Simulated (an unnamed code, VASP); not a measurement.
NbTe3Os2: VASP beside the unnamed code

```
Nb Te Os
1.0
     3.94676    0.00000    0.00000
    -1.97338    3.41799    0.00000
     0.00000    0.00000    9.74578
Nb Te Os
1 3 2
Direct
  0.00000 0.00000 0.50000
  0.66667 0.33333 0.68406
  0.00000 0.00000 0.00000
  0.33333 0.66667 0.31594
  0.33333 0.66667 0.84203
  0.66667 0.33333 0.15797
```

Alike in both runs: task single point; functional PBE; k mesh 6 × 6 × 2; occupations gaussian, width 0.1 eV; no spin polarisation.

```csv
,VASP,unnamed code
version,VASP 6.6.1,unnamed code
potentials or method,"VASP PAW PBE potentials, release 64 (Nb_sv, Te, Os)","scalar-relativistic, plane waves, PAW"
plane-wave cutoff (eV),520,420
valence electrons in the cell,47,93
```

VASP gave:

| Item | Value |
| --- | --- |
| gap on the k mesh at the Fermi level (eV) | none |
| pressure (GPa) | -3.4 |
| traceless stress, the component that is largest in VASP (GPa) | -0.66 |
| rms of the force components (eV/Å) | 0.269 |

Problem. Estimate the unnamed code's values.

Solution. gap on the k mesh at the Fermi level (eV): none; pressure (GPa): -3.3; traceless stress, the component that is largest in VASP (GPa): -0.69; rms of the force components (eV/Å): 0.273.

Atom by atom the forces differ by 0.005 eV/Å (rms over components). A gap of «none» marks a metal or a gap that the smearing closes. The functional is the same, so the differences come from potentials, cutoffs and numerics. VASP's potentials hold 47 valence electrons a cell and the unnamed code's 93, so a difference there can come from the potentials and not from the codes.

Spin-orbit coupling is off throughout.

Time and hardware:

|  | VASP | unnamed code |
| --- | --- | --- |
| wall time | not given | 4.9 s |
| run on | 1 core | 1 thread |
| processor | Intel Xeon 8259CL | Arm Neoverse V2 |
| launch command | `mpirun -np 1 vasp_std > vasp.out` | `dft run input.yaml --threads 1 --pin off --max-ram 2560MiB --backend cpu --events-out ev --progress --plain --runs-dir out` |

Each run was timed once on a shared host, so it is rough. A time includes anything else that the run computed. The unnamed code was a development build. These times show the scale of the cost.
